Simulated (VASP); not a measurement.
Input of a VASP 6.6.1 run:

File INCAR:

```
PREC     = Accurate       # precision mode
ENCUT    = 500            # plane-wave cutoff, eV
EDIFF    = 1E-6           # SCF threshold, eV
ISMEAR   = -1             # smearing method
SIGMA    = 0.05           # smearing width, eV
LREAL    = F              # projectors in reciprocal space
LASPH    = T              # aspherical terms in the spheres
NELM     = 120            # most SCF steps
ALGO     = Normal         # electronic algorithm
ISIF     = 2              # what is computed and relaxed
LWAVE    = F              # write WAVECAR
LCHARG   = F              # write CHGCAR
GGA      = RP             # functional
NBANDS   = 17             # bands
GGA_COMPAT= F
```

The input KPOINTS:

```
regular mesh
0
Gamma
  7 7 7
```

Contents of POSCAR:

```
TlBr
1.0
    4.1977985584      0.0000000000      0.0000000000
    0.0000000000      4.1977985584      0.0000000000
    0.0000000000      0.0000000000      4.1977985584
Tl Br
1 1
Direct
    0.0000000000      0.0000000000      0.0000000000
    0.5000000000      0.5000000000      0.5000000000
```

Potentials or basis: VASP PAW PBE potentials, release 64 (Tl_d, Br).

The run is started by

```console
$ cat potpaw_PBE.64/Tl_d/POTCAR potpaw_PBE.64/Br/POTCAR > POTCAR
$ mpirun -np 1 vasp_std > vasp.out
```

Task: Estimate the pressure.

Result: 0.0 GPa.

Task: Estimate the band gap on the k mesh.

Result: 2.65 eV.

Caveat: the PAW data sets were made with another functional, which shifts forces and pressure a little; spin-orbit coupling is left out, which moves the levels of the heavy elements; an odd mesh through Γ misses points on the zone boundary, where band edges can lie.

Run time: the RPBE single point behind this (2 atoms in its input) took 29 s of wall time on one MPI rank of Intel Xeon 8259CL. The host was shared, so the time is rough.
